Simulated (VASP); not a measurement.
# CoO: single point with PBE+U

The system is CoO.

```
CELL_PARAMETERS angstrom
2.66125 0.00000 0.00000
0.00000 2.66125 0.00000
0.00000 0.00000 2.66125
ATOMIC_POSITIONS crystal
Co 0.00000 0.00000 0.00000
O 0.50000 0.50000 0.50000
```

* Program: VASP 6.6.1
* Task: single point
* Functional: PBE
* Potentials or basis: VASP PAW PBE potentials, release 64 (Co_sv, O)
* Cutoff: 700 eV
* k mesh: 10 × 10 × 10
* Occupations: gaussian, width 0.02 eV
* Spin: no spin polarisation
* Hubbard terms: Co d U = 3.32 eV

- Pressure: -20.5 GPa
- Band gap on the k mesh: zero (an odd number of electrons rules out a gap without spin polarisation)

Levels at points of the mesh, in eV from the Fermi level:
```tsv
k point	band 9	band 10	band 11	band 12	band 13	band 14
(0.00, 0.00, 0.00)	-2.67	-2.67	-0.06	-0.06	-0.06	0.93
(0.50, 0.00, 0.00)	-2.79	-0.60	0.02	0.95	0.95	6.32
(0.50, 0.50, 0.00)	-1.86	-0.93	-0.67	-0.67	-0.45	6.28
(0.50, 0.50, 0.50)	-0.42	-0.42	1.24	1.24	1.24	7.28
```

Eigenvalues of the final occupation matrices:
```
    site  spin  trace               eigenvalues
site 1 d     1   3.44  0.56 0.56 0.56 0.88 0.88
site 1 d     2   3.44  0.56 0.56 0.56 0.88 0.88
```

Run time: 33 s on 1 thread of Intel(R) Xeon(R) Platinum 8259CL CPU @ 2.50GHz (Skylake/Cascade Lake) (shared host), peak memory 0.15 GiB.

Caveat: the cell stands under tension; an odd number of electrons without spin polarisation forces a metal; a magnetic or distorted state may lie lower; the run has no spin polarisation; U without spin polarisation on a metal has little footing. Spin polarisation is off, so any magnetic state and its effect on volume and gap are missing.
